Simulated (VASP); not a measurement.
# Al2Ru in VASP: notebook, part 2 of 2

VASP 6.6.1.

## 4. Single point, PBEsol

This run uses another cell than the first one, of 13.70 Å³/atom.

Contents of INCAR:

```
SYSTEM = Al2Ru
PREC     = Accurate       ! precision mode
ENCUT    = 520            ! plane-wave cutoff, eV
EDIFF    = 1E-6           ! SCF threshold, eV
ISMEAR   = 0              ! smearing method
SIGMA    = 0.01           ! smearing width, eV
LREAL    = .False.        ! projectors in reciprocal space
LASPH    = .True.         ! aspherical terms in the spheres
NELM     = 60             ! most SCF steps
ALGO     = Normal         ! electronic algorithm
ISIF     = 2              ! what is computed and relaxed
LWAVE    = .False.        ! write WAVECAR
LCHARG   = .False.        ! write CHGCAR
GGA      = PS             ! functional
NBANDS   = 29             ! bands
```

Contents of KPOINTS:

```
regular mesh
0
Gamma
  10 10 10
  0 0 0
```

Contents of POSCAR:

```
Al2Ru
1.0
    0.0000000000      3.9876480409      4.3850793490
    2.3505690921      0.0000000000      4.3850793490
    2.3505690921      3.9876480409      0.0000000000
Al Ru
4 2
Direct
    0.0789481736      0.4210518264      0.0789481736
    0.4210518264      0.0789481736      0.4210518264
    0.1710518264      0.8289481736      0.1710518264
    0.8289481736      0.1710518264      0.8289481736
    0.7500000000      0.7500000000      0.7500000000
    0.5000000000      0.5000000000      0.5000000000
```

Potentials or basis: VASP PAW PBE potentials, release 64 (Al, Ru_pv).

Started as:

```
> cat potpaw_PBE.64/Al/POTCAR potpaw_PBE.64/Ru_pv/POTCAR > POTCAR
> mpirun -np 1 vasp_std > vasp.out
```

OUTCAR:

```text
SYSTEM = Al2Ru
   PREC = Accurate
   ENCUT = 520
   EDIFF = 1E-6
   ISMEAR = 0
   LREAL = .False.
   LASPH = .True.
   NELM = 60
   ISIF = 2
   GGA = PS

 ion  position               nearest neighbor table
   1  0.079  0.421  0.079-   6 2.57   6 2.57   3 2.59   3 2.59   5 2.62   2 2.67   2 2.67   5 2.72
                             5 2.72   2 2.73   4 3.19   4 3.19   4 3.19   4 3.19
   2  0.421  0.079  0.421-   6 2.57   6 2.57   4 2.59   4 2.59   5 2.62   1 2.67   1 2.67   5 2.72
                             5 2.72   1 2.73   3 3.19   3 3.19   3 3.19   3 3.19
   3  0.171  0.829  0.171-   5 2.57   5 2.57   1 2.59   1 2.59   6 2.62   4 2.67   4 2.67   6 2.72
                             6 2.72   4 2.73   2 3.19   2 3.19   2 3.19   2 3.19
   4  0.829  0.171  0.829-   5 2.57   5 2.57   2 2.59   2 2.59   6 2.62   3 2.67   3 2.67   6 2.72
                             6 2.72   3 2.73   1 3.19   1 3.19   1 3.19   1 3.19
   5  0.750  0.750  0.750-   4 2.57   3 2.57   4 2.57   3 2.57   1 2.62   2 2.62   2 2.72   2 2.72
                             1 2.72   1 2.72   6 3.19   6 3.19   6 3.19   6 3.19
   6  0.500  0.500  0.500-   1 2.57   2 2.57   1 2.57   2 2.57   3 2.62   4 2.62   3 2.72   3 2.72
                             4 2.72   4 2.72   5 3.19   5 3.19   5 3.19   5 3.19

  LATTYP: Found a face centered orthorhombic cell.
 ALAT       =     4.7011381842
 B/A-ratio  =     1.6964606802
 C/A-ratio  =     1.8655394405

  Lattice vectors:

 A1 = (   0.0000000000,   3.9876480409,   4.3850793490)
 A2 = (   2.3505690921,   0.0000000000,   4.3850793490)
 A3 = (   2.3505690921,   3.9876480409,   0.0000000000)

Analysis of symmetry for initial positions (statically):
=====================================================================
 Subroutine PRICEL returns:
 Original cell was already a primitive cell.

 Routine SETGRP: Setting up the symmetry group for a
 face centered orthorhombic supercell.

 Subroutine GETGRP returns: Found  8 space group operations
 (whereof  4 operations were pure point group operations)
 out of a pool of  8 trial point group operations.

The static configuration has the point symmetry D_2 .
 The point group associated with its full space group is D_2h.

Analysis of symmetry for dynamics (positions and initial velocities):
=====================================================================
 Subroutine PRICEL returns:
 Original cell was already a primitive cell.

 Routine SETGRP: Setting up the symmetry group for a
 face centered orthorhombic supercell.

 Subroutine GETGRP returns: Found  8 space group operations
 (whereof  4 operations were pure point group operations)
 out of a pool of  8 trial point group operations.

The dynamic configuration has the point symmetry D_2 .
 The point group associated with its full space group is D_2h.

 Subroutine INISYM returns: Found  8 space group operations
 (whereof  4 operations are pure point group operations),
 and found     1 'primitive' translations

----------------------------------------------------------------------------------------

                                     Primitive cell

  volume of cell :      82.2048

  direct lattice vectors                    reciprocal lattice vectors
     0.000000000  3.987648041  4.385079349    -0.212714445  0.125387194  0.114023022
     2.350569092  0.000000000  4.385079349     0.212714445 -0.125387194  0.114023022
     2.350569092  3.987648041  0.000000000     0.212714445  0.125387194 -0.114023022

  length of vectors
[... 46 lines left out ...]
            Coordinates               Weight
  0.000000  0.000000  0.000000      1.000000
  0.100000 -0.000000 -0.000000      8.000000
  0.200000 -0.000000 -0.000000      8.000000
  0.300000 -0.000000 -0.000000      8.000000
  0.400000  0.000000  0.000000      8.000000
  0.500000 -0.000000 -0.000000      4.000000
[... 16 lines left out ...]
  0.300000  0.300000  0.000000      2.000000
  0.400000  0.300000  0.000000      8.000000
 [... further k-points ...]
   k-points           NKPTS =    171   k-points in BZ     NKDIM =    171   number of bands    NBANDS=     29
   number of dos      NEDOS =    301   number of ions     NIONS =      6
   total plane-waves  NPLWV =  69120
   dimension x,y,z NGX =    48 NGY =   40 NGZ =   36
   dimension x,y,z NGXF=    96 NGYF=   80 NGZF=   72
   ions per type =               4   2
   NGX,Y,Z   is equivalent  to a cutoff of  13.46, 13.37, 12.93 a.u.
   NGXF,Y,Z  is equivalent  to a cutoff of  26.93, 26.73, 25.86 a.u.
 SYSTEM =  Al2Ru
   PREC   = accura    normal or accurate (medium, high low for compatibility)
   ISTART =      0    job   : 0-new  1-cont  2-samecut
   ICHARG =      2    charge: 1-file 2-atom 10-const
   ISPIN  =      1    spin polarized calculation?
   LNONCOLLINEAR =      F non collinear calculations
   LSORBIT =      F    spin-orbit coupling
   LASPH  =      T    aspherical Exc in radial PAW
   ENCUT  =  520.0 eV  38.22 Ry    6.18 a.u.  11.02  9.25  8.61*2*pi/ulx,y,z
   NELM   =     60;   NELMIN=  2; NELMDL= -5     # of ELM steps
   EDIFF  = 0.1E-05   stopping-criterion for ELM
   LREAL  =      F    real-space projection
[... 7 lines left out ...]
   TEBEG  =    0.0;   TEEND  =   0.0 temperature during run
   PSTRESS=    0.0 pullay stress
   NELECT =      40.0000    total number of electrons
   NUPDOWN=      -1.0000    fix difference up-down
   EMIN   =  10.00;   EMAX   =-10.00  energy-range for DOS
   EFERMI =   0.00;   METHOD = LEGACY
   ISMEAR =     0;   SIGMA  =   0.01  broadening in eV -4-tet -1-fermi 0-gaus
   EFERMI_NEDOS =   21; number of points for ismear=-14 and -15
   IALGO  =     38    algorithm
   IMIX   =      4    mixing-type and parameters
     AMIX     =   0.40;   BMIX     =  1.00
     AMIX_MAG =   1.60;   BMIX_MAG =  1.00
  volume/ion in A,a.u.               =      13.70        92.46
  Fermi-wavevector in a.u.,A,eV,Ry     =   1.287644  2.433294 22.558820  1.658026
  Thomas-Fermi vector in A             =   2.419646
   LORBIT       =      0    0 simple, 1 ext, 2 COOP (PROOUT), +10 PAW based schemes
   GGA     = PS    functional components
   LHFCALC =     F    Hartree Fock is set to
   AEXX    =    0.0000 exact exchange contribution
   IVDW    =     0    specifies the selected vdW correction
   LEPSILON=     F    determine dielectric tensor
   LRPA    =     F    only Hartree local field effects (RPA)
 non-spin polarized calculation
 Gauss-broadening in eV      SIGMA  =   0.01
  energy-cutoff  :      520.00
  volume of cell :       82.20
 maximum number of plane-waves:      2240
 NGX is ok and might be reduce to    48
   NGX = 23   NGY = 19   NGZ = 17

 number of electron      40.0000001 magnetization

 Free energy of the ion-electron system (eV)
  ---------------------------------------------------
  ext. energy  EPLUGINS =         0.00000000
  ---------------------------------------------------
  free energy    TOTEN  =       -40.83096530 eV

  energy without entropy =      -40.83096530  energy(sigma->0) =      -40.83096530

 E-fermi :  10.6779     XC(G=0): -12.0205

 val. band max:       10.6401212106   @ k =   0.0000   0.0000   0.0000
 cond. band min:      10.7234646409   @ k =   0.0000   0.3000   0.3000
 fundamental gap:      0.0833434303
 Fermi energy:        10.6778519540

 k-point     1 :       0.0000    0.0000    0.0000
  band No.  band energies     occupation
      1     -32.0401      2.00000
      2     -31.9541      2.00000
      3     -31.9532      2.00000
      4     -31.9008      2.00000
      5     -31.8893      2.00000
      6     -31.8856      2.00000
[... 757 lines left out ...]
     28      15.5057      0.00000
     29      16.5839      0.00000

 [... further k-points ...]

------------------------ aborting loop because EDIFF is reached ----------------------------------------

  FORCE on cell =-STRESS in cart. coord.  units (eV):
  Direction    XX          YY          ZZ          XY          YZ          ZX
  --------------------------------------------------------------------------------------
  -------------------------------------------------------------------------------------
  Total        0.0559854      0.0474591      0.0646109      0.0000000      0.0000000      0.0000000
  in kB        1.0911596      0.9249811      1.2592700      0.0000000      0.0000000      0.0000000
  external PRESSURE =       1.0918036 kB  Pullay stress =       0.0000000 kB

 VOLUME and BASIS-vectors are now :
 -----------------------------------------------------------------------------
  energy-cutoff  :      520.00
  volume of cell :       82.20
      direct lattice vectors                 reciprocal lattice vectors
     0.000000000  3.987648041  4.385079349    -0.212714445  0.125387194  0.114023022
     2.350569092  0.000000000  4.385079349     0.212714445 -0.125387194  0.114023022
     2.350569092  3.987648041  0.000000000     0.212714445  0.125387194 -0.114023022

 POSITION                                       TOTAL-FORCE (eV/Angst)
 -----------------------------------------------------------------------------------
      1.17528      0.62964      2.19254        -0.000000     -0.001643     -0.000000
      1.17528      3.35801      2.19254        -0.000000      0.001643     -0.000000
      2.35057      1.36419      4.38508         0.000000      0.001643      0.000000
      2.35057      6.61111      4.38508         0.000000     -0.001643      0.000000
      3.52585      5.98147      6.57762        -0.000000      0.000000     -0.000000
      2.35057      3.98765      4.38508         0.000000      0.000000      0.000000
 -----------------------------------------------------------------------------------
    total drift:                               -0.000000     -0.000000     -0.000000

  FREE ENERGIE OF THE ION-ELECTRON SYSTEM (eV)
  ---------------------------------------------------
  free  energy   TOTEN  =       -40.8309653015 eV

  energy  without entropy=      -40.8309653015  energy(sigma->0) =      -40.83096530
```

It took 6.5 min on 1 thread of Intel Xeon Platinum 8488C (Sapphire Rapids), shared host; peak memory 0.47 GiB.

What came out:

* Free energy: -40.8310 eV
* Pressure: 0.1 GPa

Levels at points of the mesh, in eV from the Fermi level:
```
           k point  band 17  band 18  band 19  band 20  band 21  band 22  band 23  band 24
(0.00, 0.00, 0.00)    -2.05    -1.29    -1.27    -0.04     1.64     2.25     2.32     2.56
(0.50, 0.00, 0.00)    -2.22    -2.15    -1.18    -0.93     0.30     0.69     1.80     3.24
(0.50, 0.50, 0.00)    -1.63    -1.63    -1.39    -1.39     2.22     2.22     2.44     2.44
(0.50, 0.00, 0.50)    -2.33    -2.33    -1.48    -1.48     1.72     1.72     2.39     2.39
(0.00, 0.50, 0.50)    -2.55    -2.55    -1.31    -1.31     0.31     0.31     4.62     4.62
```

Caveat: the PAW data sets were made with another functional, which shifts forces and pressure a little.

## 5. Single point, PBEsol

This run uses another cell than the first one, of 13.70 Å³/atom.

Contents of INCAR:

```
ALGO     = Normal         # electronic algorithm
EDIFF    = 1E-6           # SCF threshold, eV
ENCUT    = 520            # plane-wave cutoff, eV
GGA      = PS             # functional
ISIF     = 2              # what is computed and relaxed
ISMEAR   = 0              # smearing method
LASPH    = True           # aspherical terms in the spheres
LCHARG   = False          # write CHGCAR
LREAL    = False          # projectors in reciprocal space
LWAVE    = False          # write WAVECAR
NBANDS   = 29             # bands
NELM     = 80             # most SCF steps
PREC     = Accurate       # precision mode
SIGMA    = 0.01           # smearing width, eV
```

Contents of KPOINTS:

```
k-points
0
Gamma
  10 10 10
```

POSCAR is that of step 4.

Started as:

```
> cat potpaw_PBE.64/Al/POTCAR potpaw_PBE.64/Ru_pv/POTCAR > POTCAR
> mpirun -np 1 vasp_std > vasp.out
```

Wall time 7 min (1 thread of Intel Xeon Platinum 8488C (Sapphire Rapids), shared host); peak memory 0.47 GiB.

It converged, with:

* Free energy: -40.8310 eV
* Pressure: 0.1 GPa

Levels at points of the mesh, in eV from the Fermi level:
```csv
k point,band 18,band 19,band 20,band 21,band 22,band 23
"(0.00, 0.00, 0.00)",-1.29,-1.27,-0.04,1.64,2.25,2.32
"(0.50, 0.00, 0.00)",-2.15,-1.18,-0.93,0.30,0.69,1.80
"(0.50, 0.50, 0.00)",-1.63,-1.39,-1.39,2.22,2.22,2.44
"(0.50, 0.00, 0.50)",-2.33,-1.48,-1.48,1.72,1.72,2.39
"(0.00, 0.50, 0.50)",-2.55,-1.31,-1.31,0.31,0.31,4.62
```

Caveat: the PAW data sets were made with another functional, which shifts forces and pressure a little.

## 6. Single point, PBEsol (shear of c along a, cell held: -1.0 %, then relaxed in part)

Contents of INCAR:

```
SYSTEM = Al2Ru
PREC = Accurate
ENCUT = 520
EDIFF = 1E-6
ISMEAR = 0
SIGMA = 0.01
LREAL = .FALSE.
LASPH = .TRUE.
NELM = 80
ALGO = Normal
ISIF = 2
LWAVE = .FALSE.
LCHARG = .TRUE.
GGA = PS
LELF = .TRUE.
LVHAR = .TRUE.
NBANDS = 29
```

Contents of KPOINTS:

```
regular mesh
0
G
  10 10 10
  0 0 0
```

Contents of POSCAR:

```
Al2Ru
1.0
    0.0000000000      3.9876480407      4.3850793490
    2.3505690918      0.0000000000      4.3850793490
    2.3505690918      3.9629110718     -0.0272023936
Al Ru
4 2
Direct
    0.0778472047      0.4219014600      0.0787268666
    0.4206912331      0.0790462780      0.4199564168
    0.1721527953      0.8280985400      0.1712731334
    0.8293087669      0.1709537220      0.8300435832
    0.7499801313      0.7501692288      0.7497719353
    0.5000198687      0.4998307712      0.5002280647
```

Potentials or basis: VASP PAW PBE potentials, release 64 (Al, Ru_pv).

Started as:

```
> cat potpaw_PBE.64/Al/POTCAR potpaw_PBE.64/Ru_pv/POTCAR > POTCAR
> mpirun -np 1 vasp_std > vasp.out
```

OUTCAR:

```text
SYSTEM = Al2Ru
   PREC = Accurate
   ENCUT = 520
   EDIFF = 1E-6
   ISMEAR = 0
   LREAL = .FALSE.
   LASPH = .TRUE.
   NELM = 80
   ISIF = 2
   GGA = PS

 ion  position               nearest neighbor table
   1  0.078  0.422  0.079-   6 2.58   6 2.58   3 2.59   3 2.60   5 2.61   2 2.66   2 2.67   5 2.71
                             2 2.72   5 2.73   4 3.17   4 3.18   4 3.20   4 3.20
   2  0.421  0.079  0.420-   6 2.57   6 2.57   4 2.60   4 2.60   5 2.62   1 2.66   1 2.67   5 2.71
                             1 2.72   5 2.72   3 3.17   3 3.18   3 3.20   3 3.20
   3  0.172  0.828  0.171-   5 2.58   5 2.58   1 2.59   1 2.60   6 2.61   4 2.66   4 2.67   6 2.71
[... 992 lines left out ...]
  Total        0.0150522      0.4523606     -0.4146693      0.2805633      0.0201494      0.3655242
  in kB        0.2933684      8.8165384     -8.0819325      5.4681969      0.3927136      7.1240910
  external PRESSURE =       0.3426581 kB  Pullay stress =       0.0000000 kB

 VOLUME and BASIS-vectors are now :
 -----------------------------------------------------------------------------
  energy-cutoff  :      520.00
  volume of cell :       82.20
      direct lattice vectors                 reciprocal lattice vectors
     0.000000000  3.987648041  4.385079349    -0.211394893  0.126165021  0.113315692
     2.350569092  0.000000000  4.385079349     0.212714445 -0.125387194  0.114023022
     2.350569092  3.962911072 -0.027202394     0.212714445  0.125387194 -0.114023022

 POSITION                                       TOTAL-FORCE (eV/Angst)
 -----------------------------------------------------------------------------------
      1.17676      0.62241      2.18930         0.000612      0.000121     -0.000357
      1.17294      3.34182      2.17996         0.000087     -0.000458      0.000914
      2.34909      1.36522      4.38152        -0.000612     -0.000121      0.000357
      2.35291      6.59638      4.36365        -0.000087      0.000458     -0.000914
      3.52572      5.96194      6.55788        -0.002039      0.000095     -0.000462
      2.35071      3.97626      4.37082         0.002039     -0.000095      0.000462
 -----------------------------------------------------------------------------------
    total drift:                               -0.000000     -0.000000     -0.000000

  FREE ENERGIE OF THE ION-ELECTRON SYSTEM (eV)
  ---------------------------------------------------
  free  energy   TOTEN  =       -40.8278460424 eV

  energy  without entropy=      -40.8278460420  energy(sigma->0) =      -40.82784604
```

Wall time 34 min (1 thread of Oxide Virtual Turin-like, shared host); peak memory 0.95 GiB.

Results:

- Free energy: -40.8278 eV
- Pressure: 0.0 GPa

Forces on the atoms (eV/Å):
```
Al   0.001  0.000  0.000
Al   0.000  0.000  0.001
Al  -0.001  0.000  0.000
Al   0.000  0.000 -0.001
Ru  -0.002  0.000  0.000
Ru   0.002  0.000  0.000
```

Stress tensor (GPa, compression positive):
```
 0.03  0.55  0.71
 0.55  0.88  0.04
 0.71  0.04 -0.81
```

Caveat: the cell differs from its parent crystal (shear of c along a, cell held: -1.0 %, then relaxed in part); the PAW data sets were made with another functional, which shifts forces and pressure a little.

## 7. Summary

```tsv
cell	k mesh	cutoff (eV)	smearing	pressure (GPa)
a = 6.110, b = 5.110, c = 4.800 Å, angles 76.1, 54.3, 49.7°, 6 atoms, atomic positions A	10 × 10 × 10	520	gaussian 0.01 eV	-13.7
a = 4.701, b = 5.927, c = 5.927 Å, angles 95.4, 90.0, 90.0°, 12 atoms, atomic positions B	8 × 6 × 6	500	gaussian 0.1 eV	0.1
a = 5.927, b = 4.975, c = 4.629 Å, angles 76.1, 54.6, 49.3°, 6 atoms, atomic positions C	10 × 10 × 10	520	gaussian 0.01 eV	0.1
a = 5.927, b = 4.975, c = 4.608 Å, angles 76.4, 55.0, 49.3°, 6 atoms, atomic positions C	10 × 10 × 10	520	gaussian 0.01 eV	0.0
```

Alike in all rows: task single point; level PBEsol; potentials or basis VASP PAW PBE potentials, release 64 (Al, Ru_pv); no spin polarisation.

Caveats: the PAW data sets were made with another functional, which shifts forces and pressure a little; the cell stands under tension (at least some runs).

Total energies depend on the potentials used, so only differences within one code and one set of settings carry meaning.
